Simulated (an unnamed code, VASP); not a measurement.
## One calculation of ZnS, two programs

```xyz
8
Lattice="3.8087 0.0000 0.0000 -1.9044 3.2985 0.0000 0.0000 0.0000 12.4665" Properties=species:S:1:pos:R:3 pbc="T T T"
Zn    0.0000    0.0000    0.0014
Zn    0.0000    0.0000    6.2347
Zn    0.0000    2.1990    3.1175
Zn    1.9044    1.0995    9.3507
S     0.1768   -0.1768    2.3342
S     0.0000    0.0000    8.5674
S     0.0000    2.1990    5.4551
S     1.9044    1.0995   11.6883
```

Alike in both runs: task single point; functional r2SCAN; k mesh 6 × 6 × 2; occupations gaussian, width 0.05 eV; no spin polarisation.

```csv
,VASP,unnamed code
version,VASP 6.6.1,unnamed code
potentials or method,"VASP PAW PBE potentials, release 64 (Zn, S)","scalar-relativistic, plane waves, PAW"
plane-wave cutoff (eV),520,500
valence electrons in the cell,72,72
```

```tsv
	VASP	unnamed code	unnamed code less VASP
gap on the k mesh at the Fermi level (eV)	2.68	2.67	-0.010
least direct gap on the mesh (eV)	2.68	2.67	-0.010
pressure (GPa)	0.7	0.7	-0.04
traceless stress, the component that is largest in VASP (GPa)	-1.32	-1.30	+0.019
rms of the force components (eV/Å)	0.666	0.657	-0.0090
```

VASP's potentials were made for PBE, not for r2SCAN. Atom by atom the forces differ by 0.010 eV/Å (rms over components). The functional is the same, so the differences come from potentials, cutoffs and numerics.

Time and hardware:

- unnamed code: 13 s of wall time on 2 threads of an Intel Xeon 6975P-C (Granite Rapids), started by `dft run input.yaml --threads 2 --pin off --max-ram 5120MiB --backend cpu --events-out ev --progress --plain --runs-dir out`.

Each time is that of a single run on a host shared with other jobs, which can slow it. A run may also have computed things that aren't shown. The unnamed code was a development build. These times show the scale of the cost.
